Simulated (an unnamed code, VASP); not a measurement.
Two plane-wave programs on NbBAs

POSCAR

```
NbBAs
1.0
    3.2726250000      0.0000000000      0.0000000000
    0.0000000000      3.2726250000      0.0000000000
    0.0000000000      0.0000000000      7.3486750000
B As Nb
2 2 2
Direct
    0.0000000000      0.0000000000      0.0000000000
    0.5000000000      0.5000000000      0.0000000000
    0.5000000000      0.0000000000      0.6090000000
    0.0000000000      0.5000000000      0.3910000000
    0.5000000000      0.0000000000      0.2560000000
    0.0000000000      0.5000000000      0.7440000000
```

File INCAR.step1:

```
SYSTEM = NbBAs
PREC = Accurate
ENCUT = 520
ISMEAR = -1
SIGMA = 0.1
LREAL = .False.
LASPH = .True.
NELM = 60
NBANDS = 30
GGA = PE
ALGO = Normal
EDIFF = 1E-4
LWAVE = .True.
LCHARG = .False.
```

File INCAR.step2:

```
SYSTEM = NbBAs
PREC = Accurate
ENCUT = 520
EDIFF = 1E-6
ISMEAR = -1
SIGMA = 0.1
LREAL = .False.
LASPH = .True.
NELM = 60
ALGO = Normal
ISIF = 2
LWAVE = .False.
LCHARG = .False.
METAGGA = R2SCAN
LMIXTAU = .True.
NBANDS = 30
ISTART = 1
```

The input KPOINTS:

```
regular mesh
0
Gamma
  10 10 5
  0 0 0
```

Input for the unnamed code:

```yaml
crystal:
  lattice:
    - [3.272625, 0.0, 0.0]
    - [0.0, 3.272625, 0.0]
    - [0.0, 0.0, 7.348675]
  atoms:
    - { symbol: B, position: [0.0, 0.0, 0.0] }
    - { symbol: B, position: [0.5, 0.5, 0.0] }
    - { symbol: As, position: [0.5, 0.0, 0.609] }
    - { symbol: As, position: [0.0, 0.5, 0.391] }
    - { symbol: Nb, position: [0.5, 0.0, 0.256] }
    - { symbol: Nb, position: [0.0, 0.5, 0.744] }
  symmetry: { tolerance: 0.0003 }
kpoints:
  mp_grid: { grid: [10, 10, 5], shift: [0, 0, 0] }
  band_path:
    path:
      - [0.0, 0.0, 0.0]
      - [0.0, 0.5, 0.0]
      - [0.5, 0.5, 0.0]
      - [0.0, 0.0, 0.0]
      - [0.0, 0.0, 0.5]
      - [0.0, 0.5, 0.5]
      - [0.5, 0.5, 0.5]
      - [0.0, 0.0, 0.5]
      - [0.0, 0.5, 0.0]
      - [0.0, 0.5, 0.5]
      - [0.5, 0.5, 0.0]
    npoints: 6
magnetization:
  spin_polarized: false
scf:
  occupations: { method: fermi_dirac }
  lower_state_search: "off"
  max_iter: 200
hamiltonian:
  pseudopotentials: { kind: paw }
  xc: r2scan
basis:
  ecutwfc: 500
  fft_grid_basis: typed
output:
  forces: true
  stress: true
  eigenvalues: true
  bader: true
  populations: true
  elf: true
  write_potential: true
  volumetric_format: npy
  dos:
    e_range: [-12, 8]
    de: 0.05
    projected: { site_lists: { As: [As], B: [B], Nb: [Nb] } }
checkpoint:
  read: saved_state
```

Alike in both runs: task single point; functional r2SCAN; k mesh 10 × 10 × 5; no spin polarisation.

|  | VASP | unnamed code |
| --- | --- | --- |
| version | VASP 6.6.1 | unnamed code |
| potentials or method | VASP PAW PBE potentials, release 64 (B, As, Nb_sv) | PAW plane waves |
| plane-wave cutoff (eV) | 520 | 500 |
| occupations | fermi-dirac, width 0.1 eV | fermi-dirac |
| valence electrons in the cell | 42 | 62 |

The unnamed code gave:

| Item | Value |
| --- | --- |
| pressure (GPa) | 14.1 |
| traceless stress, the component that is largest in VASP (GPa) | 2.57 |
| rms of the force components (eV/Å) | 1.244 |

Question: Estimate VASP's values.

Answer: Pressure (GPa): 14.0; traceless stress, the component that is largest in VASP (GPa): 2.55; rms of the force components (eV/Å): 1.249.

VASP's potentials were made for PBE, not for r2SCAN. Atom by atom the forces differ by 0.007 eV/Å (rms over components). VASP's potentials hold 42 valence electrons a cell and the unnamed code's 62, so a difference there can come from the potentials and not from the codes.
